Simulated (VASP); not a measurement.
# Si2Mo (C2) in VASP: single point with PBEsol

Aim: the single point of Si2Mo with PBEsol.

Everything below comes from runs of VASP 6.6.1. Logs are shortened: lines on timing, memory, paths and dates and some standing lists are left out, and cuts for length are marked.

## Step 1: The cell of the first run

The structure is monoclinic, space group C2 (No. 5). Conventional cell: a = 4.574 Å, b = 7.923 Å, c = 13.165 Å, α = 90.00°, β = 93.98°, γ = 90.00°. Si (site symmetry 1) has 9 Si at 2.55 to 3.19 Å and 5 Mo at 2.56 to 2.66 Å within 3.4 Å. Within 3.4 Å of Si (site symmetry 1) lie 8 Si at 2.55 to 3.19 Å and 5 Mo at 2.56 to 2.71 Å. Within 3.4 Å of Si (site symmetry 1) lie 9 Si at 2.55 to 3.19 Å and 5 Mo at 2.56 to 2.66 Å. Si (site symmetry 1) has 9 Si at 2.55 to 3.19 Å and 5 Mo at 2.56 to 2.66 Å within 3.4 Å. Within 3.4 Å of Si (site symmetry 1) lie 8 Si at 2.55 to 3.19 Å and 5 Mo at 2.56 to 2.73 Å. Within 3.4 Å of Si (site symmetry 1) lie 9 Si at 2.55 to 3.19 Å and 5 Mo at 2.56 to 2.66 Å. Within 3.4 Å of Mo (site symmetry 1) lie 10 Si at 2.56 to 2.73 Å and 3 Mo at 2.58 to 3.17 Å. Mo (site symmetry 1) has 10 Si at 2.56 to 2.66 Å and 4 Mo at 3.17 Å within 3.4 Å.

## Step 2: Single point, PBEsol (the part above a cut slid along it)

Contents of INCAR:

```
SYSTEM = Si2Mo
PREC = Accurate
ENCUT = 520
EDIFF = 1E-6
ISMEAR = 0
SIGMA = 0.15
LREAL = Auto
LASPH = .TRUE.
NELM = 80
ALGO = Normal
ISIF = 2
LWAVE = .FALSE.
LCHARG = .TRUE.
GGA = PS
LELF = .TRUE.
LVHAR = .TRUE.
NBANDS = 81
```

Contents of KPOINTS:

```
regular mesh
0
G
  10 10 3
  0 0 0
```

Contents of POSCAR:

```
Si2Mo
1.0
   -4.5744403910      0.0000000000      0.0000000000
   -2.2872201955     -3.9615815867      0.0000000000
   -0.4574440391     -0.7923163173     13.1331144996
Si Mo
12 6
Direct
    0.6716638696      0.1141647319      0.2500166667
    0.6716638696      0.0141647319      0.7500166667
    0.8358319348      0.6524952681      0.9166833333
    0.8358319348      0.7524952681      0.4166833333
    0.8358319348      0.3116661304      0.0833500000
    0.8358319348      0.2116661304      0.5833500000
    0.3283361304      0.7858286015      0.2500166667
    0.3283361304      0.6858286015      0.7500166667
    0.1641680652     -0.0191686015      0.9166833333
    0.1641680652      0.0808313985      0.4166833333
    0.1641680652      0.6549938696      0.0833500000
    0.1641680652      0.5549938696      0.5833500000
    0.5000000000      0.9833300000      0.0833500000
    0.5000000000      0.8833300000      0.5833500000
    0.5000000000      0.3166633333      0.9166833333
    0.5000000000      0.4166633333      0.4166833333
    0.0000000000      0.4499966667      0.2500166667
    0.0000000000      0.3499966667      0.7500166667
```

Potentials or basis: VASP PAW PBE potentials, release 64 (Si, Mo_sv).

Run with:

```bash
> cat potpaw_PBE.64/Si/POTCAR potpaw_PBE.64/Mo_sv/POTCAR > POTCAR
> mpirun -np 1 vasp_std > vasp.out
```

OUTCAR:

```text
SYSTEM = Si2Mo
   PREC = Accurate
   ENCUT = 520
   EDIFF = 1E-6
   ISMEAR = 0
   LREAL = Auto
   LASPH = .TRUE.
   NELM = 80
   ISIF = 2
   GGA = PS

 ion  position               nearest neighbor table
   1  0.672  0.114  0.250-   4 2.55   5 2.55  16 2.56  13 2.56   7 2.60  17 2.63  17 2.63  17 2.66
                             7 2.66   7 2.66  10 3.14  11 3.14
   2  0.672  0.014  0.750-   3 2.55   6 2.55  15 2.56  14 2.56   8 2.60  18 2.63  18 2.63  18 2.66
                             8 2.66   8 2.66   9 3.14  12 3.14
   3  0.836  0.652  0.917-   2 2.55  18 2.56   9 2.60   5 2.60  15 2.63  15 2.63  15 2.66   9 2.66
                             9 2.66  11 2.71  13 2.71   8 3.14
   4  0.836  0.752  0.417-   1 2.55  12 2.55  17 2.56  14 2.56  10 2.60  16 2.63  16 2.63  16 2.66
                            10 2.66  10 2.66   7 3.14   6 3.14
   5  0.836  0.312  0.083-   1 2.55  17 2.56  11 2.60   3 2.60  13 2.63  13 2.63  13 2.66  11 2.66
                            11 2.66   9 2.71  15 2.71   7 3.14
   6  0.836  0.212  0.583-   2 2.55  10 2.55  16 2.56  18 2.56  12 2.60  14 2.63  14 2.63  14 2.66
                            12 2.66  12 2.66   8 3.14   4 3.14
   7  0.328  0.786  0.250-  10 2.55  11 2.55  16 2.56  13 2.56   1 2.60  17 2.63  17 2.63  17 2.66
                             1 2.66   1 2.66   4 3.14   5 3.14
   8  0.328  0.686  0.750-   9 2.55  12 2.55  15 2.56  14 2.56   2 2.60  18 2.63  18 2.63  18 2.66
                             2 2.66   2 2.66   3 3.14   6 3.14
   9  0.164  0.981  0.917-   8 2.55  18 2.56  11 2.57   3 2.60  15 2.63  15 2.63  15 2.66   3 2.66
                             3 2.66   5 2.71  13 2.73   2 3.14
  10  0.164  0.081  0.417-   7 2.55   6 2.55  17 2.56  14 2.56   4 2.60  16 2.63  16 2.63  16 2.66
                             4 2.66   4 2.66   1 3.14  12 3.14
  11  0.164  0.655  0.083-   7 2.55  17 2.56   9 2.57   5 2.60  13 2.63  13 2.63  13 2.66   5 2.66
                             5 2.66   3 2.71  15 2.73   1 3.14
  12  0.164  0.555  0.583-   4 2.55   8 2.55  18 2.56  16 2.56   6 2.60  14 2.63  14 2.63  14 2.66
                             6 2.66   6 2.66  10 3.14   2 3.14
  13  0.500  0.983  0.083-   7 2.56   1 2.56  15 2.58   5 2.63  11 2.63  11 2.63   5 2.63  11 2.66
                             5 2.66   3 2.71   9 2.73  17 3.17  17 3.17
  14  0.500  0.883  0.583-   8 2.56   4 2.56  10 2.56   2 2.56   6 2.63  12 2.63  12 2.63   6 2.63
                            12 2.66   6 2.66  16 3.17  18 3.17  18 3.17  16 3.17
  15  0.500  0.317  0.917-   2 2.56   8 2.56  13 2.58   9 2.63   3 2.63   9 2.63   3 2.63   9 2.66
                             3 2.66   5 2.71  11 2.73  18 3.17  18 3.17
  16  0.500  0.417  0.417-   1 2.56   7 2.56  12 2.56   6 2.56  10 2.63   4 2.63  10 2.63   4 2.63
                            10 2.66   4 2.66  17 3.17  17 3.17  14 3.17  14 3.17
  17  0.000  0.450  0.250-   4 2.56  10 2.56  11 2.56   5 2.56   1 2.63   7 2.63   7 2.63   1 2.63
                             1 2.66   7 2.66  16 3.17  16 3.17  13 3.17  13 3.17
  18  0.000  0.350  0.750-   3 2.56   9 2.56  12 2.56   6 2.56   2 2.63   8 2.63   8 2.63   2 2.63
                             2 2.66   8 2.66  15 3.17  15 3.17  14 3.17  14 3.17

  LATTYP: Found a base centered monoclinic cell.
 ALAT       =     4.5744403910
 B/A-ratio  =     1.7320508076
 C/A-ratio  =     2.8779351327
 COS(beta)  =    -0.0694942696

  Lattice vectors:

 A1 = (   4.5744403910,   0.0000000000,   0.0000000000)
 A2 = (  -2.2872201955,   3.9615815867,   0.0000000000)
 A3 = (  -0.4574440391,  -0.7923163173,  13.1331144996)

Analysis of symmetry for initial positions (statically):
=====================================================================
 Subroutine PRICEL returns:
 Original cell was already a primitive cell.

 Routine SETGRP: Setting up the symmetry group for a
 base centered monoclinic supercell.

 Subroutine GETGRP returns: Found  2 space group operations
 (whereof  1 operations were pure point group operations)
 out of a pool of  4 trial point group operations.

The static configuration has the point symmetry C_1 .
 The point group associated with its full space group is C_2 .

Analysis of symmetry for dynamics (positions and initial velocities):
=====================================================================
 Subroutine PRICEL returns:
 Original cell was already a primitive cell.

 Routine SETGRP: Setting up the symmetry group for a
 base centered monoclinic supercell.

 Subroutine GETGRP returns: Found  2 space group operations
 (whereof  1 operations were pure point group operations)
 out of a pool of  4 trial point group operations.

The dynamic configuration has the point symmetry C_1 .
 The point group associated with its full space group is C_2 .

 Subroutine INISYM returns: Found  2 space group operations
 (whereof  1 operations are pure point group operations),
 and found     1 'primitive' translations

----------------------------------------------------------------------------------------

                                     Primitive cell

  volume of cell :     237.9985

  direct lattice vectors                    reciprocal lattice vectors
    -4.574440391  0.000000000  0.000000000    -0.218605975  0.126212218 -0.000000000
    -2.287220196 -3.961581587  0.000000000     0.000000000 -0.252424437 -0.015228680
    -0.457444039 -0.792316317 13.133114500     0.000000000  0.000000000  0.076143401

  length of vectors
     4.574440391  4.574440391 13.164942714     0.252424437  0.252883390  0.076143401

  position of ions in fractional coordinates (direct lattice)
     0.671663870  0.114164732  0.250016667
     0.671663870  0.014164732  0.750016667
     0.835831935  0.652495268  0.916683333
     0.835831935  0.752495268  0.416683333
     0.835831935  0.311666130  0.083350000
     0.835831935  0.211666130  0.583350000
[... 10 lines left out ...]
     1.000000000  0.449996667  0.250016667
     1.000000000  0.349996667  0.750016667

  ion indices of the primitive-cell ions
   primitive index   ion index
                 1           1
                 2           2
                 3           3
                 4           4
                 5           5
                 6           6
[... 10 lines left out ...]
                17          17
                18          18

----------------------------------------------------------------------------------------

 KPOINTS: regular mesh

Automatic generation of k-mesh.
 Grid dimensions read from file:
 generate k-points for:   10   10    3

 Generating k-lattice:

  Cartesian coordinates                     Fractional coordinates (reciprocal lattice)
    -0.021860597  0.012621222 -0.000000000     0.100000000 -0.000000000 -0.000000000
     0.000000000 -0.025242444 -0.001522868     0.000000000  0.100000000 -0.000000000
     0.000000000  0.000000000  0.025381134     0.000000000  0.000000000  0.333333333

  Length of vectors
     0.025242444  0.025288339  0.025381134

  Shift w.r.t. Gamma in fractional coordinates (k-lattice)
     0.000000000  0.000000000  0.000000000

 Subroutine IBZKPT returns following result:
 ===========================================

 Found     86 irreducible k-points:

 Following reciprocal coordinates:
            Coordinates               Weight
  0.000000  0.000000  0.000000      1.000000
  0.100000  0.000000 -0.000000      2.000000
  0.200000  0.000000 -0.000000      2.000000
  0.300000  0.000000 -0.000000      2.000000
  0.400000  0.000000 -0.000000      2.000000
  0.500000  0.000000 -0.000000      1.000000
[... 16 lines left out ...]
  0.000000  0.400000  0.000000      4.000000
  0.100000  0.400000  0.000000      4.000000
 [... further k-points ...]
   k-points           NKPTS =     86   k-points in BZ     NKDIM =     86   number of bands    NBANDS=     81
   number of dos      NEDOS =    301   number of ions     NIONS =     18
   total plane-waves  NPLWV = 127008
   dimension x,y,z NGX =    36 NGY =   36 NGZ =   98
   dimension x,y,z NGXF=    72 NGYF=   72 NGZF=  196
   ions per type =              12   6
   NGX,Y,Z   is equivalent  to a cutoff of  13.08, 13.08, 12.38 a.u.
   NGXF,Y,Z  is equivalent  to a cutoff of  26.17, 26.17, 24.75 a.u.
 SYSTEM =  Si2Mo
   PREC   = accura    normal or accurate (medium, high low for compatibility)
   ISTART =      0    job   : 0-new  1-cont  2-samecut
   ICHARG =      2    charge: 1-file 2-atom 10-const
   ISPIN  =      1    spin polarized calculation?
   LNONCOLLINEAR =      F non collinear calculations
   LSORBIT =      F    spin-orbit coupling
   LASPH  =      T    aspherical Exc in radial PAW
   ENCUT  =  520.0 eV  38.22 Ry    6.18 a.u.   8.51  8.51 24.48*2*pi/ulx,y,z
   NELM   =     80;   NELMIN=  2; NELMDL= -5     # of ELM steps
   EDIFF  = 0.1E-05   stopping-criterion for ELM
   LREAL  =      T    real-space projection
   EDIFFG = 0.1E-04   stopping-criterion for IOM
   NSW    =      0    number of steps for IOM
   IBRION =     -1    ionic relax: 0-MD 1-quasi-New 2-CG
   NFREE  =      0    steps in history (QN), initial steepest desc. (CG)
   ISIF   =      2    stress and relaxation
   ISYM   =      2    0-nonsym 1-usesym 2-fastsym
   POTIM  = 0.5000    time-step for ionic-motion
   TEBEG  =    0.0;   TEEND  =   0.0 temperature during run
   PSTRESS=    0.0 pullay stress
   NELECT =     132.0000    total number of electrons
   NUPDOWN=      -1.0000    fix difference up-down
   EMIN   =  10.00;   EMAX   =-10.00  energy-range for DOS
   EFERMI =   0.00;   METHOD = LEGACY
   ISMEAR =     0;   SIGMA  =   0.15  broadening in eV -4-tet -1-fermi 0-gaus
   EFERMI_NEDOS =   21; number of points for ismear=-14 and -15
   IALGO  =     38    algorithm
   IMIX   =      4    mixing-type and parameters
     AMIX     =   0.40;   BMIX     =  1.00
     AMIX_MAG =   1.60;   BMIX_MAG =  1.00
  volume/ion in A,a.u.               =      13.22        89.23
  Fermi-wavevector in a.u.,A,eV,Ry     =   1.345059  2.541793 24.615443  1.809184
  Thomas-Fermi vector in A             =   2.473003
   LORBIT       =      0    0 simple, 1 ext, 2 COOP (PROOUT), +10 PAW based schemes
   GGA     = PS    functional components
   LHFCALC =     F    Hartree Fock is set to
   AEXX    =    0.0000 exact exchange contribution
   IVDW    =     0    specifies the selected vdW correction
   LEPSILON=     F    determine dielectric tensor
   LRPA    =     F    only Hartree local field effects (RPA)
 non-spin polarized calculation
 Gauss-broadening in eV      SIGMA  =   0.15
  energy-cutoff  :      520.00
  volume of cell :      238.00
 maximum number of plane-waves:      6452
 NGX is ok and might be reduce to    36

 number of electron     131.9999997 magnetization

 Free energy of the ion-electron system (eV)
  ---------------------------------------------------
  ext. energy  EPLUGINS =         0.00000000
  ---------------------------------------------------
  free energy    TOTEN  =      -147.87922925 eV

  energy without entropy =     -147.83528065  energy(sigma->0) =     -147.85725495

 E-fermi :  12.6547     XC(G=0): -12.5771

 val. band max:       12.6495865319   @ k =   0.1000   0.0000   0.3333
 cond. band min:      12.6555641607   @ k =   0.0000   0.1000   0.0000
 fundamental gap:      0.0059776288
 Fermi energy:        12.6546871511

 k-point     1 :       0.0000    0.0000    0.0000
  band No.  band energies     occupation
      1     -48.1484      2.00000
      2     -48.1309      2.00000
      3     -48.1137      2.00000
      4     -48.1082      2.00000
      5     -48.0692      2.00000
      6     -47.9630      2.00000
[... 70 lines left out ...]
     77      15.5639      0.00000
     78      15.6073      0.00000
[... 1861 lines left out ...]
     77      14.9314      0.00000
     78      15.2171      0.00000

 [... further k-points ...]

 [bands above 78 left out]

------------------------ aborting loop because EDIFF is reached ----------------------------------------

  FORCE on cell =-STRESS in cart. coord.  units (eV):
  Direction    XX          YY          ZZ          XY          YZ          ZX
  --------------------------------------------------------------------------------------
  -------------------------------------------------------------------------------------
  Total        1.0620582      1.6340858      5.1603720      0.4953904      6.4331176      3.7141621
  in kB        7.1496469     11.0004671     34.7389975      3.3349081     43.3069668     25.0032886
  external PRESSURE =      17.6297038 kB  Pullay stress =       0.0000000 kB

 VOLUME and BASIS-vectors are now :
 -----------------------------------------------------------------------------
  energy-cutoff  :      520.00
  volume of cell :      238.00
      direct lattice vectors                 reciprocal lattice vectors
    -4.574440391  0.000000000  0.000000000    -0.218605975  0.126212218 -0.000000000
    -2.287220196 -3.961581587  0.000000000     0.000000000 -0.252424437 -0.015228680
    -0.457444039 -0.792316317 13.133114500     0.000000000  0.000000000  0.076143401

 POSITION                                       TOTAL-FORCE (eV/Angst)
 -----------------------------------------------------------------------------------
     -3.44797     -0.65037      3.28350         0.039179     -0.023501     -0.040087
     -3.44797     -0.65037      9.85005         0.039942     -0.022180      0.040087
     -5.73520     -3.31122     12.03891         0.102198     -0.256319      0.330813
     -5.73520     -3.31122      5.47235        -0.020609     -0.016353     -0.040197
     -4.57444     -1.30073      1.09465         0.273078      0.039654     -0.330813
     -4.57444     -1.30073      7.66120         0.003858      0.026024      0.040197
[... 10 lines left out ...]
     -1.14361     -1.98079      3.28350         0.173676      0.121442      0.199382
     -1.14361     -1.98079      9.85005        -0.018334     -0.211129     -0.199382
 -----------------------------------------------------------------------------------
    total drift:                               -0.002353      0.001342     -0.000011

  FREE ENERGIE OF THE ION-ELECTRON SYSTEM (eV)
  ---------------------------------------------------
  free  energy   TOTEN  =      -147.8792292546 eV

  energy  without entropy=     -147.8352806470  energy(sigma->0) =     -147.85725495
```

Wall time 42 min (1 thread of Intel Xeon Platinum 8488C (Sapphire Rapids), shared host); peak memory 1 GiB.

Results:

* Free energy: -147.8792 eV
* Pressure: 1.8 GPa
* Largest force: 3.139 eV/Å
* Band gap on the k mesh: zero (bands 66 and 67 overlap by 0.32 eV)

Forces in eV/Å, atoms in the order of the input:
```
Si   0.039 -0.024 -0.040
Si   0.040 -0.022  0.040
Si   0.102 -0.256  0.331
Si  -0.021 -0.016 -0.040
Si   0.273  0.040 -0.331
Si   0.004  0.026  0.040
Si  -0.018  0.045 -0.166
Si  -0.048 -0.007  0.166
Si  -0.528 -0.466 -0.107
Si   0.009  0.033 -0.037
Si   0.140  0.690  0.107
Si  -0.024 -0.024  0.037
Mo   0.989  1.739  2.419
Mo  -0.042  0.045 -0.109
Mo  -1.012 -1.726 -2.419
Mo  -0.060  0.014  0.109
Mo   0.174  0.121  0.199
Mo  -0.018 -0.211 -0.199
```

Stress tensor (GPa, compression positive):
```
0.71 0.33 2.50
0.33 1.10 4.33
2.50 4.33 3.47
```

Levels at points of the mesh, in eV from the Fermi level:
| k point | band 62 | band 63 | band 64 | band 65 | band 66 | band 67 | band 68 | band 69 | band 70 | band 71 |
| --- | --- | --- | --- | --- | --- | --- | --- | --- | --- | --- |
| (0.00, 0.00, 0.00) | -1.68 | -1.12 | -0.60 | -0.44 | 0.12 | 0.50 | 0.64 | 2.23 | 2.47 | 2.50 |
| (0.50, 0.00, 0.00) | -1.31 | -0.91 | -0.66 | -0.30 | -0.05 | 0.46 | 0.69 | 1.06 | 1.08 | 1.45 |
| (0.00, 0.50, 0.00) | -1.21 | -0.84 | -0.76 | -0.18 | -0.09 | 0.39 | 0.56 | 1.00 | 1.05 | 1.21 |

Caveat: the cell differs from its parent crystal (the part above a cut slid along it); the PAW data sets were made with another functional, which shifts forces and pressure a little.
